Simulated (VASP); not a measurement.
# Be (P6_3/mmc) in VASP: a series of runs, part 3 of 3

VASP 6.6.1. Earlier steps stand in the parts before.

## (6) Single point, PBEsol

The input, INCAR:

```
PREC     = Accurate       # precision mode
ENCUT    = 520            # plane-wave cutoff, eV
EDIFF    = 1E-7           # SCF threshold, eV
ISMEAR   = -1             # smearing method
SIGMA    = 0.1            # smearing width, eV
LREAL    = F              # projectors in reciprocal space
LASPH    = T              # aspherical terms in the spheres
NELM     = 60             # most SCF steps
ALGO     = Normal         # electronic algorithm
ISIF     = 2              # what is computed and relaxed
LWAVE    = F              # write WAVECAR
LCHARG   = T              # write CHGCAR
GGA      = PS             # functional
LELF     = T              # ELF
LVHAR    = T            
NBANDS   = 9              # bands
```

The input, KPOINTS:

```
regular mesh
0
Gamma
  24 24 12
```

The input, POSCAR:

```
Be
1.0
    2.0661775009      0.0000000000      0.0000000000
   -1.0330887505      1.7893622045      0.0000000000
    0.0000000000      0.0000000000      3.2878709321
Be
2
Direct
    0.3333333333      0.6666666667      0.2500000000
    0.6666666667      0.3333333333      0.7500000000
```

Potentials or basis: VASP PAW PBE potentials, release 64 (Be).

The run is started by

```
cat potpaw_PBE.64/Be/POTCAR > POTCAR
mpirun -np 1 vasp_std > vasp.out
```

OUTCAR:

```text
PREC = Accurate
   ENCUT = 520
   EDIFF = 1E-7
   ISMEAR = -1
   LREAL = F
   LASPH = T
   NELM = 60
   ISIF = 2
   GGA = PS

 ion  position               nearest neighbor table
   1  0.333  0.667  0.250-   2 2.03   2 2.03   2 2.03   2 2.03   2 2.03   2 2.03
   2  0.667  0.333  0.750-   1 2.03   1 2.03   1 2.03   1 2.03   1 2.03   1 2.03

  LATTYP: Found a hexagonal cell.
 ALAT       =     2.0661775009
 C/A-ratio  =     1.5912819352

  Lattice vectors:

 A1 = (   2.0661775009,   0.0000000000,   0.0000000000)
 A2 = (  -1.0330887505,   1.7893622045,   0.0000000000)
 A3 = (   0.0000000000,   0.0000000000,   3.2878709321)

Analysis of symmetry for initial positions (statically):
=====================================================================
 Subroutine PRICEL returns:
 Original cell was already a primitive cell.

 Routine SETGRP: Setting up the symmetry group for a
 hexagonal supercell.

 Subroutine GETGRP returns: Found 24 space group operations
 (whereof 12 operations were pure point group operations)
 out of a pool of 24 trial point group operations.

The static configuration has the point symmetry D_3d.
 The point group associated with its full space group is D_6h.

Analysis of symmetry for dynamics (positions and initial velocities):
=====================================================================
 Subroutine PRICEL returns:
 Original cell was already a primitive cell.

 Routine SETGRP: Setting up the symmetry group for a
 hexagonal supercell.

 Subroutine GETGRP returns: Found 24 space group operations
 (whereof 12 operations were pure point group operations)
 out of a pool of 24 trial point group operations.

The dynamic configuration has the point symmetry D_3d.
 The point group associated with its full space group is D_6h.

 Subroutine INISYM returns: Found 24 space group operations
 (whereof 12 operations are pure point group operations),
 and found     1 'primitive' translations

----------------------------------------------------------------------------------------

                                     Primitive cell

  volume of cell :      12.1557

  direct lattice vectors                    reciprocal lattice vectors
     2.066177501  0.000000000  0.000000000     0.483985524  0.279429172  0.000000000
    -1.033088750  1.789362204  0.000000000     0.000000000  0.558858345  0.000000000
     0.000000000  0.000000000  3.287870932     0.000000000  0.000000000  0.304148192

  length of vectors
     2.066177501  2.066177501  3.287870932     0.558858345  0.558858345  0.304148192

  position of ions in fractional coordinates (direct lattice)
     0.333333333  0.666666667  0.250000000
     0.666666667  0.333333333  0.750000000

  ion indices of the primitive-cell ions
   primitive index   ion index
                 1           1
                 2           2

----------------------------------------------------------------------------------------

 KPOINTS: regular mesh

Automatic generation of k-mesh.
 Grid dimensions read from file:
 generate k-points for:   24   24   12

 Generating k-lattice:

  Cartesian coordinates                     Fractional coordinates (reciprocal lattice)
     0.020166063  0.011642882  0.000000000     0.041666667 -0.000000000  0.000000000
     0.000000000  0.023285764  0.000000000     0.000000000  0.041666667  0.000000000
     0.000000000  0.000000000  0.025345683     0.000000000  0.000000000  0.083333333

  Length of vectors
     0.023285764  0.023285764  0.025345683

  Shift w.r.t. Gamma in fractional coordinates (k-lattice)
     0.000000000  0.000000000  0.000000000

 Subroutine IBZKPT returns following result:
 ===========================================

 Found    427 irreducible k-points:

 Following reciprocal coordinates:
            Coordinates               Weight
  0.000000  0.000000  0.000000      1.000000
  0.041667 -0.000000  0.000000      6.000000
  0.083333 -0.000000  0.000000      6.000000
  0.125000 -0.000000  0.000000      6.000000
  0.166667 -0.000000  0.000000      6.000000
  0.208333 -0.000000  0.000000      6.000000
[... 16 lines left out ...]
  0.416667  0.041667  0.000000     12.000000
  0.458333  0.041667  0.000000     12.000000
 [... further k-points ...]
   k-points           NKPTS =    427   k-points in BZ     NKDIM =    427   number of bands    NBANDS=      9
   number of dos      NEDOS =    301   number of ions     NIONS =      2
   total plane-waves  NPLWV =   6144
   dimension x,y,z NGX =    16 NGY =   16 NGZ =   24
   dimension x,y,z NGXF=    32 NGYF=   32 NGZF=   48
   ions per type =               2
   NGX,Y,Z   is equivalent  to a cutoff of  12.87, 12.87, 12.14 a.u.
   NGXF,Y,Z  is equivalent  to a cutoff of  25.75, 25.75, 24.27 a.u.
 SYSTEM =  unknown system
   PREC   = accura    normal or accurate (medium, high low for compatibility)
   ISTART =      0    job   : 0-new  1-cont  2-samecut
   ICHARG =      2    charge: 1-file 2-atom 10-const
   ISPIN  =      1    spin polarized calculation?
   LNONCOLLINEAR =      F non collinear calculations
   LSORBIT =      F    spin-orbit coupling
   LASPH  =      T    aspherical Exc in radial PAW
   ENCUT  =  520.0 eV  38.22 Ry    6.18 a.u.   3.84  3.84  6.11*2*pi/ulx,y,z
   NELM   =     60;   NELMIN=  2; NELMDL= -5     # of ELM steps
   EDIFF  = 0.1E-06   stopping-criterion for ELM
   LREAL  =      F    real-space projection
   EDIFFG = 0.1E-05   stopping-criterion for IOM
   NSW    =      0    number of steps for IOM
   IBRION =     -1    ionic relax: 0-MD 1-quasi-New 2-CG
   NFREE  =      0    steps in history (QN), initial steepest desc. (CG)
   ISIF   =      2    stress and relaxation
   ISYM   =      2    0-nonsym 1-usesym 2-fastsym
   POTIM  = 0.5000    time-step for ionic-motion
   TEBEG  =    0.0;   TEEND  =   0.0 temperature during run
   PSTRESS=    0.0 pullay stress
   NELECT =       4.0000    total number of electrons
   NUPDOWN=      -1.0000    fix difference up-down
   EMIN   =  10.00;   EMAX   =-10.00  energy-range for DOS
   EFERMI =   0.00;   METHOD = LEGACY
   ISMEAR =    -1;   SIGMA  =   0.10  broadening in eV -4-tet -1-fermi 0-gaus
   EFERMI_NEDOS =   21; number of points for ismear=-14 and -15
   IALGO  =     38    algorithm
   IMIX   =      4    mixing-type and parameters
     AMIX     =   0.40;   BMIX     =  1.00
     AMIX_MAG =   1.60;   BMIX_MAG =  1.00
  volume/ion in A,a.u.               =       6.08        41.02
  Fermi-wavevector in a.u.,A,eV,Ry     =   1.130233  2.135830 17.380441  1.277426
  Thomas-Fermi vector in A             =   2.266929
   LORBIT       =      0    0 simple, 1 ext, 2 COOP (PROOUT), +10 PAW based schemes
   GGA     = PS    functional components
   LHFCALC =     F    Hartree Fock is set to
   AEXX    =    0.0000 exact exchange contribution
   IVDW    =     0    specifies the selected vdW correction
   LEPSILON=     F    determine dielectric tensor
   LRPA    =     F    only Hartree local field effects (RPA)
 non-spin polarized calculation
  energy-cutoff  :      520.00
  volume of cell :       12.16
 maximum number of plane-waves:       342
 NGX is ok and might be reduce to    16

 number of electron       4.0000000 magnetization

 Free energy of the ion-electron system (eV)
  ---------------------------------------------------
  ext. energy  EPLUGINS =         0.00000000
  ---------------------------------------------------
  free energy    TOTEN  =        -7.54811656 eV

  energy without entropy =       -7.54301543  energy(sigma->0) =       -7.54556599

 E-fermi :   9.3508     XC(G=0): -11.5056

 val. band max:        9.3330119075   @ k =   0.3333   0.2917   0.0833
 cond. band min:       9.3854106903   @ k =   0.3333   0.2917   0.0000
 fundamental gap:      0.0523987829
 Fermi energy:         9.3507975037

 k-point     1 :       0.0000    0.0000    0.0000
  band No.  band energies     occupation
      1      -3.4275      2.00000
      2       3.7496      2.00000
      3      11.3488      0.00000
      4      29.2334      0.00000
      5      29.2334      0.00000
      6      32.5792      0.00000
      7      32.5792      0.00000
      8      34.8782      0.00000
      9      41.4064      0.00000
[... 265 lines left out ...]
 k-point    24 :       0.4583    0.0417    0.0000
  band No.  band energies     occupation
      1       3.2351      2.00000
      2       6.2268      2.00000
      3      13.4719      0.00000
      4      17.1406      0.00000
      5      17.8879      0.00000
      6      19.5941      0.00000
      7      23.1586      0.00000
      8      30.1086      0.00000
      9      34.8779      0.00000

 [... further k-points ...]

------------------------ aborting loop because EDIFF is reached ----------------------------------------

  FORCE on cell =-STRESS in cart. coord.  units (eV):
  Direction    XX          YY          ZZ          XY          YZ          ZX
  --------------------------------------------------------------------------------------
  -------------------------------------------------------------------------------------
  Total        3.6864327      3.6864327      3.6920804     -0.0000000      0.0000000      0.0000000
  in kB      485.8880769    485.8880769    486.6324679     -0.0000000      0.0000000      0.0000000
  external PRESSURE =     486.1362072 kB  Pullay stress =       0.0000000 kB

 VOLUME and BASIS-vectors are now :
 -----------------------------------------------------------------------------
  energy-cutoff  :      520.00
  volume of cell :       12.16
      direct lattice vectors                 reciprocal lattice vectors
     2.066177501  0.000000000  0.000000000     0.483985524  0.279429172  0.000000000
    -1.033088750  1.789362204  0.000000000     0.000000000  0.558858345  0.000000000
     0.000000000  0.000000000  3.287870932     0.000000000  0.000000000  0.304148192

 POSITION                                       TOTAL-FORCE (eV/Angst)
 -----------------------------------------------------------------------------------
     -0.00000      1.19291      0.82197         0.000000     -0.000000      0.000000
      1.03309      0.59645      2.46590        -0.000000      0.000000      0.000000
 -----------------------------------------------------------------------------------
    total drift:                                0.000000     -0.000000      0.000000

  FREE ENERGIE OF THE ION-ELECTRON SYSTEM (eV)
  ---------------------------------------------------
  free  energy   TOTEN  =        -7.5481165571 eV

  energy  without entropy=       -7.5430154280  energy(sigma->0) =       -7.54556599
```

Run time: 9.2 s. Hardware: 1 thread of Intel Xeon 8481C, shared host; peak memory 0.15 GiB.

Results:

```yaml
Free_energy: -7.5481 eV
Pressure: 48.6 GPa
Band_gap_on_the_k_mesh: zero (bands 2 and 3 overlap by 2.36 eV)
```

Levels at points of the mesh, in eV from the Fermi level:
```tsv
k point	band 1	band 2	band 3	band 4	band 5	band 6	band 7
(0.00, 0.00, 0.00)	-12.78	-5.60	2.00	19.88	19.88	23.23	23.23
(0.50, 0.00, 0.00)	-6.03	-3.32	4.30	7.47	8.62	11.63	12.41
(0.00, 0.00, 0.50)	-10.47	-10.47	12.75	12.75	21.89	21.89	21.89
(0.50, 0.00, 0.50)	-4.47	-4.47	2.58	2.58	14.76	14.76	18.68
```

Caveat: the cell stands under pressure; the PAW data sets were made with another functional, which shifts forces and pressure a little.

## (7) Overview

```tsv
task	cell	k mesh	cutoff (eV)	gap on the mesh (eV)	pressure (GPa)
single point	a = 2.066, b = 2.066, c = 3.288 Å, angles 90.0, 90.0, 120.0°, 2 atoms	24 × 24 × 12	520	none	48.6
single point	a = 1.967, b = 1.967, c = 3.145 Å, angles 90.0, 90.0, 120.0°, 2 atoms	24 × 24 × 14	520	none	95.7
relaxation of cell and atoms	relaxed to 47.9 GPa from a = 2.067, b = 2.067, c = 3.286 Å, angles 90.0, 90.0, 120.0°, 2 atoms	24 × 24 × 12	600	none	47.9
relaxation of cell and atoms	relaxed to 94.7 GPa from a = 1.969, b = 1.969, c = 3.139 Å, angles 90.0, 90.0, 120.0°, 2 atoms	24 × 24 × 14	600	none	94.7
```

Alike in all rows: level PBEsol; potentials or basis VASP PAW PBE potentials, release 64 (Be); no spin polarisation; smearing fermi-dirac 0.1 eV.

Caveats: the PAW data sets were made with another functional, which shifts forces and pressure a little; the cell stands under pressure (at least some runs); the cell is relaxed towards a set pressure, so the run minimises the enthalpy, not the energy (at least some runs).

Total energies depend on the potentials used, so only differences within one code and one set of settings carry meaning.

The gap in the log of VASP goes by the Fermi energy; the results here count the filled bands.